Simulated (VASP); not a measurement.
# Ir4Ru (P6_3/mmc) in VASP: relaxation of cell and atoms with PBE

Aim: the relaxation of cell and atoms of Ir4Ru with PBE.

All numbers are computed with VASP 6.6.1; they aren't measurements. Logs are shortened: lines on timing, memory, paths and dates and some standing lists are left out, and cuts for length are marked.

**1. The cell of the first run**

The structure is hexagonal, space group P6_3/mmc (No. 194). The conventional cell has a = 2.766 Å, b = 2.766 Å, c = 21.783 Å, α = 90.00°, β = 90.00°, γ = 120.00°. Ru (site symmetry -6m2) has 6 Ir at 2.66 Å and 6 Ru at 2.77 Å within 3.5 Å. Within 3.5 Å of Ir (site symmetry 3m) lie 3 Ru at 2.66 Å and 9 Ir at 2.74 to 2.77 Å. Ir (site symmetry 3m) has 12 Ir at 2.71 to 2.77 Å within 3.6 Å.

**2. Relaxation of cell and atoms, PBE**

INCAR reads:

```
PREC     = Accurate       # precision mode
ENCUT    = 600            # plane-wave cutoff, eV
EDIFF    = 1E-7           # SCF threshold, eV
ISMEAR   = 0              # smearing method
SIGMA    = 0.1            # smearing width, eV
LREAL    = F              # projectors in reciprocal space
LASPH    = T              # aspherical terms in the spheres
NELM     = 100            # most SCF steps
ALGO     = Fast           # electronic algorithm
ISIF     = 3              # what is computed and relaxed
LWAVE    = F              # write WAVECAR
LCHARG   = F              # write CHGCAR
GGA      = PE             # functional
IBRION   = 2              # ionic algorithm
NSW      = 100            # ionic steps
EDIFFG   = -0.01          # ionic threshold
KPAR     = 4
```

KPOINTS reads:

```
regular mesh
0
Gamma
  18 18 2
```

POSCAR reads:

```
Ir4Ru
1.0
    2.7660252345      0.0000000000      0.0000000000
   -1.3830126172      2.3954481206      0.0000000000
    0.0000000000      0.0000000000     21.7831004536
Ru Ir
2 8
Direct
    0.3333333333      0.6666666667      0.2500000000
    0.6666666667      0.3333333333      0.7500000000
    0.3333333333      0.6666666667      0.6522616355
    0.3333333333      0.6666666667      0.8477383645
    0.3333333333      0.6666666667      0.0503272470
    0.3333333333      0.6666666667      0.4496727530
    0.6666666667      0.3333333333      0.9496727530
    0.6666666667      0.3333333333      0.1522616355
    0.6666666667      0.3333333333      0.3477383645
    0.6666666667      0.3333333333      0.5503272470
```

Potentials or basis: VASP PAW PBE potentials, release 64 (Ru_pv, Ir).

Started as:

```
$ cat potpaw_PBE.64/Ru_pv/POTCAR potpaw_PBE.64/Ir/POTCAR > POTCAR
$ mpirun -np 4 vasp_std > vasp.out
```

OUTCAR:

```text
PREC = Accurate
   ENCUT = 600
   EDIFF = 1E-7
   ISMEAR = 0
   LREAL = F
   LASPH = T
   NELM = 100
   ISIF = 3
   GGA = PE
   IBRION = 2
   NSW = 100
   EDIFFG = -0.01

 ion  position               nearest neighbor table
   1  0.333  0.667  0.250-   8 2.66   9 2.66   8 2.66   9 2.66   8 2.66   9 2.66
   2  0.667  0.333  0.750-   3 2.66   4 2.66   3 2.66   4 2.66   3 2.66   4 2.66
   3  0.333  0.667  0.652-   2 2.66   2 2.66   2 2.66  10 2.74  10 2.74  10 2.74
   4  0.333  0.667  0.848-   2 2.66   2 2.66   2 2.66   7 2.74   7 2.74   7 2.74
   5  0.333  0.667  0.050-   7 2.71   7 2.71   7 2.71   8 2.74   8 2.74   8 2.74
   6  0.333  0.667  0.450-  10 2.71  10 2.71  10 2.71   9 2.74   9 2.74   9 2.74
   7  0.667  0.333  0.950-   5 2.71   5 2.71   5 2.71   4 2.74   4 2.74   4 2.74
   8  0.667  0.333  0.152-   1 2.66   1 2.66   1 2.66   5 2.74   5 2.74   5 2.74
   9  0.667  0.333  0.348-   1 2.66   1 2.66   1 2.66   6 2.74   6 2.74   6 2.74
  10  0.667  0.333  0.550-   6 2.71   6 2.71   6 2.71   3 2.74   3 2.74   3 2.74

  LATTYP: Found a hexagonal cell.
 ALAT       =     2.7660252345
 C/A-ratio  =     7.8752356204

  Lattice vectors:

 A1 = (   2.7660252345,   0.0000000000,   0.0000000000)
 A2 = (  -1.3830126172,   2.3954481206,   0.0000000000)
 A3 = (   0.0000000000,   0.0000000000,  21.7831004536)

Analysis of symmetry for initial positions (statically):
=====================================================================
 Subroutine PRICEL returns:
 Original cell was already a primitive cell.

 Routine SETGRP: Setting up the symmetry group for a
 hexagonal supercell.

 Subroutine GETGRP returns: Found 24 space group operations
 (whereof 12 operations were pure point group operations)
 out of a pool of 24 trial point group operations.

The static configuration has the point symmetry D_3d.
 The point group associated with its full space group is D_6h.

Analysis of symmetry for dynamics (positions and initial velocities):
=====================================================================
 Subroutine PRICEL returns:
 Original cell was already a primitive cell.

 Routine SETGRP: Setting up the symmetry group for a
 hexagonal supercell.

 Subroutine GETGRP returns: Found 24 space group operations
 (whereof 12 operations were pure point group operations)
 out of a pool of 24 trial point group operations.

The dynamic configuration has the point symmetry D_3d.
 The point group associated with its full space group is D_6h.

 Subroutine INISYM returns: Found 24 space group operations
 (whereof 12 operations are pure point group operations),
 and found     1 'primitive' translations

----------------------------------------------------------------------------------------

                                     Primitive cell

  volume of cell :     144.3320

  direct lattice vectors                    reciprocal lattice vectors
     2.766025234  0.000000000  0.000000000     0.361529601  0.208729213  0.000000000
    -1.383012617  2.395448121  0.000000000     0.000000000  0.417458425  0.000000000
     0.000000000  0.000000000 21.783100454     0.000000000  0.000000000  0.045907147

  length of vectors
     2.766025234  2.766025234 21.783100454     0.417458425  0.417458425  0.045907147

  position of ions in fractional coordinates (direct lattice)
     0.333333333  0.666666667  0.250000000
     0.666666667  0.333333333  0.750000000
     0.333333333  0.666666667  0.652261635
     0.333333333  0.666666667  0.847738365
     0.333333333  0.666666667  0.050327247
     0.333333333  0.666666667  0.449672753
     0.666666667  0.333333333  0.949672753
     0.666666667  0.333333333  0.152261635
     0.666666667  0.333333333  0.347738365
     0.666666667  0.333333333  0.550327247

  ion indices of the primitive-cell ions
   primitive index   ion index
                 1           1
                 2           2
                 3           3
                 4           4
                 5           5
                 6           6
                 7           7
                 8           8
                 9           9
                10          10

----------------------------------------------------------------------------------------

 KPOINTS: regular mesh

Automatic generation of k-mesh.
 Grid dimensions read from file:
 generate k-points for:   18   18    2

 Generating k-lattice:

  Cartesian coordinates                     Fractional coordinates (reciprocal lattice)
     0.020084978  0.011596067  0.000000000     0.055555556  0.000000000  0.000000000
     0.000000000  0.023192135  0.000000000     0.000000000  0.055555556  0.000000000
     0.000000000  0.000000000  0.022953574     0.000000000  0.000000000  0.500000000

  Length of vectors
     0.023192135  0.023192135  0.022953574

  Shift w.r.t. Gamma in fractional coordinates (k-lattice)
     0.000000000  0.000000000  0.000000000

 Subroutine IBZKPT returns following result:
 ===========================================

 Found     74 irreducible k-points:

 Following reciprocal coordinates:
            Coordinates               Weight
  0.000000  0.000000  0.000000      1.000000
  0.055556 -0.000000  0.000000      6.000000
  0.111111 -0.000000  0.000000      6.000000
  0.166667 -0.000000  0.000000      6.000000
  0.222222  0.000000  0.000000      6.000000
  0.277778  0.000000  0.000000      6.000000
[... 16 lines left out ...]
  0.333333  0.111111  0.000000     12.000000
  0.388889  0.111111  0.000000     12.000000
 [... further k-points ...]
   k-points           NKPTS =     74   k-points in BZ     NKDIM =     74   number of bands    NBANDS=     60
   number of dos      NEDOS =    301   number of ions     NIONS =     10
   total plane-waves  NPLWV = 103680
   dimension x,y,z NGX =    24 NGY =   24 NGZ =  180
   dimension x,y,z NGXF=    48 NGYF=   48 NGZF=  360
   ions per type =               2   8
   NGX,Y,Z   is equivalent  to a cutoff of  14.42, 14.42, 13.74 a.u.
   NGXF,Y,Z  is equivalent  to a cutoff of  28.85, 28.85, 27.47 a.u.
 SYSTEM =  unknown system
   PREC   = accura    normal or accurate (medium, high low for compatibility)
   ISTART =      0    job   : 0-new  1-cont  2-samecut
   ICHARG =      2    charge: 1-file 2-atom 10-const
   ISPIN  =      1    spin polarized calculation?
   LNONCOLLINEAR =      F non collinear calculations
   LSORBIT =      F    spin-orbit coupling
   LASPH  =      T    aspherical Exc in radial PAW
   ENCUT  =  600.0 eV  44.10 Ry    6.64 a.u.   5.52  5.52 43.51*2*pi/ulx,y,z
   NELM   =    100;   NELMIN=  2; NELMDL= -5     # of ELM steps
   EDIFF  = 0.1E-06   stopping-criterion for ELM
   LREAL  =      F    real-space projection
   EDIFFG = -.1E-01   stopping-criterion for IOM
   NSW    =    100    number of steps for IOM
   IBRION =      2    ionic relax: 0-MD 1-quasi-New 2-CG
   NFREE  =      1    steps in history (QN), initial steepest desc. (CG)
   ISIF   =      3    stress and relaxation
   ISYM   =      2    0-nonsym 1-usesym 2-fastsym
   POTIM  = 0.5000    time-step for ionic-motion
   TEBEG  =    0.0;   TEEND  =   0.0 temperature during run
   PSTRESS=    0.0 pullay stress
   NELECT =     100.0000    total number of electrons
   NUPDOWN=      -1.0000    fix difference up-down
   EMIN   =  10.00;   EMAX   =-10.00  energy-range for DOS
   EFERMI =   0.00;   METHOD = LEGACY
   ISMEAR =     0;   SIGMA  =   0.10  broadening in eV -4-tet -1-fermi 0-gaus
   EFERMI_NEDOS =   21; number of points for ismear=-14 and -15
   IALGO  =     68    algorithm
   IMIX   =      4    mixing-type and parameters
     AMIX     =   0.40;   BMIX     =  1.00
     AMIX_MAG =   1.60;   BMIX_MAG =  1.00
  volume/ion in A,a.u.               =      14.43        97.40
  Fermi-wavevector in a.u.,A,eV,Ry     =   1.448618  2.737492 28.551757  2.098495
  Thomas-Fermi vector in A             =   2.566439
   LORBIT       =      0    0 simple, 1 ext, 2 COOP (PROOUT), +10 PAW based schemes
   GGA     = PE    functional components
   LHFCALC =     F    Hartree Fock is set to
   AEXX    =    0.0000 exact exchange contribution
   IVDW    =     0    specifies the selected vdW correction
   LEPSILON=     F    determine dielectric tensor
   LRPA    =     F    only Hartree local field effects (RPA)
 conjugate gradient relaxation of ions
 non-spin polarized calculation
 RMM-DIIS sequential band-by-band and
 Gauss-broadening in eV      SIGMA  =   0.10
  energy-cutoff  :      600.00
  volume of cell :      144.33
 maximum number of plane-waves:      4936
 NGX is ok and might be reduce to    24

--------------------------------------- Ionic step        1  -------------------------------------------

 number of electron     100.0000006 magnetization

 Free energy of the ion-electron system (eV)
  ---------------------------------------------------
  ext. energy  EPLUGINS =         0.00000000
  ---------------------------------------------------
  free energy    TOTEN  =       -89.00979239 eV

  energy without entropy =      -88.95194287  energy(sigma->0) =      -88.98086763

------------------------ aborting loop because EDIFF is reached ----------------------------------------

  FORCE on cell =-STRESS in cart. coord.  units (eV):
  Direction    XX          YY          ZZ          XY          YZ          ZX
  --------------------------------------------------------------------------------------
  -------------------------------------------------------------------------------------
  Total       -2.4146830     -2.4146830      4.3337510     -0.0000000      0.0000000     -0.0000000
  in kB      -26.8045243    -26.8045243     48.1074056     -0.0000000      0.0000000     -0.0000000
  external PRESSURE =      -1.8338810 kB  Pullay stress =       0.0000000 kB
[... 249 lines left out ...]
  energy  without entropy=      -88.9998758417  energy(sigma->0) =      -89.02923464

--------------------------------------- Ionic step        7  -------------------------------------------

 number of electron     100.0000000 magnetization

 Free energy of the ion-electron system (eV)
  ---------------------------------------------------
  ext. energy  EPLUGINS =         0.00000000
  ---------------------------------------------------
  free energy    TOTEN  =       -89.05860461 eV

  energy without entropy =      -88.99987752  energy(sigma->0) =      -89.02924106

 E-fermi :  10.5525     XC(G=0): -13.8539

 val. band max:       10.5472099413   @ k =   0.2778   0.2778   0.5000
 cond. band min:      10.5575300504   @ k =   0.1111   0.1111   0.0000
 fundamental gap:      0.0103201091
 Fermi energy:        10.5524509397

 k-point     1 :       0.0000    0.0000    0.0000
  band No.  band energies     occupation
      1     -32.8735      2.00000
      2     -32.8735      2.00000
      3     -32.3840      2.00000
      4     -32.3840      2.00000
      5     -32.3840      2.00000
      6     -32.3840      2.00000
[... 1501 lines left out ...]
     59      13.0351      0.00000
     60      13.1471      0.00000

 [... further k-points ...]

------------------------ aborting loop because EDIFF is reached ----------------------------------------

  FORCE on cell =-STRESS in cart. coord.  units (eV):
  Direction    XX          YY          ZZ          XY          YZ          ZX
  --------------------------------------------------------------------------------------
  -------------------------------------------------------------------------------------
  Total        0.0048442      0.0048442     -0.0026996      0.0000000      0.0000000      0.0000000
  in kB        0.0538556      0.0538556     -0.0300131      0.0000000      0.0000000      0.0000000
  external PRESSURE =       0.0258993 kB  Pullay stress =       0.0000000 kB
[... 25 lines left out ...]
  FREE ENERGIE OF THE ION-ELECTRON SYSTEM (eV)
  ---------------------------------------------------
  free  energy   TOTEN  =       -89.0586046102 eV

  energy  without entropy=      -88.9998775192  energy(sigma->0) =      -89.02924106

 reached required accuracy - stopping structural energy minimisation
```

Wall time 63 min (4 MPI ranks of AMD EPYC 9755, shared host); peak memory 0.78 GiB.

What came out:

| Item | Value |
| --- | --- |
| Free energy | -89.0586 eV |
| Relaxed volume | 14.41 Å³/atom |
| Relaxed cell | a = 2.746 Å, b = 2.746 Å, c = 22.075 Å, α = 90.00°, β = 90.00°, γ = 120.00° |
| Space group after relaxing (to 0.1 Å) | P6_3/mmc (No. 194) |
| Energy gained by relaxing | 4.9 meV/atom |
| Ionic steps | 7 |
| Pressure after relaxing | 0.0 GPa |
| Largest force after relaxing | 0.009 eV/Å |
| Band gap on the k mesh | zero (bands 50 and 51 overlap by 2.62 eV) |

Forces on the atoms (eV/Å):
```
Ru   0.000  0.000  0.000
Ru   0.000  0.000  0.000
Ir   0.000  0.000 -0.005
Ir   0.000  0.000  0.005
Ir   0.000  0.000  0.009
Ir   0.000  0.000 -0.009
Ir   0.000  0.000 -0.009
Ir   0.000  0.000 -0.005
Ir   0.000  0.000  0.005
Ir   0.000  0.000  0.009
```

The path:
| step | energy change (eV) | largest force (eV/Å) | pressure (GPa) | volume (Å³) |
| --- | --- | --- | --- | --- |
| 1 | 0.0000 | 0.0838 | -0.18 | 144.33 |
| 2 | -0.0317 | 0.0651 | 0.38 | 143.94 |
| 3 | -0.0485 | 0.0431 | 0.05 | 144.09 |
| 4 | -0.0487 | 0.0144 | -0.13 | 144.17 |
| 5 | -0.0487 | 0.0107 | -0.19 | 144.19 |
| 6 | -0.0488 | 0.0102 | 0.08 | 144.08 |
| 7 | -0.0488 | 0.0085 | 0.00 | 144.11 |

Final structure:
```yaml
crystal:
  lattice:
    - [2.74558, 0.00000, 0.00000]
    - [-1.37279, 2.37774, 0.00000]
    - [0.00000, 0.00000, 22.07530]
  atoms:
    - { symbol: Ru, position: [0.33333, 0.66667, 0.25000] }
    - { symbol: Ru, position: [0.66667, 0.33333, 0.75000] }
    - { symbol: Ir, position: [0.33333, 0.66667, 0.65241] }
    - { symbol: Ir, position: [0.33333, 0.66667, 0.84759] }
    - { symbol: Ir, position: [0.33333, 0.66667, 0.05049] }
    - { symbol: Ir, position: [0.33333, 0.66667, 0.44951] }
    - { symbol: Ir, position: [0.66667, 0.33333, 0.94951] }
    - { symbol: Ir, position: [0.66667, 0.33333, 0.15241] }
    - { symbol: Ir, position: [0.66667, 0.33333, 0.34759] }
    - { symbol: Ir, position: [0.66667, 0.33333, 0.55049] }
```

Levels at points of the mesh, in eV from the Fermi level:
```csv
k point,band 45,band 46,band 47,band 48,band 49,band 50,band 51,band 52
"(0.00, 0.00, 0.00)",-2.20,-1.86,-1.70,-1.70,-1.66,-1.66,-1.55,-0.76
"(0.50, 0.00, 0.00)",0.43,0.72,0.82,0.85,0.89,0.94,0.96,1.07
"(0.00, 0.00, 0.50)",-2.04,-2.04,-2.04,-2.04,-1.22,-1.22,-1.22,-1.22
"(0.50, 0.00, 0.50)",0.67,0.67,0.84,0.84,0.95,0.95,0.99,0.99
```

Caveat: the highest band is partly filled, so the run has too few bands; spin-orbit coupling is left out, which moves the levels of the heavy elements.
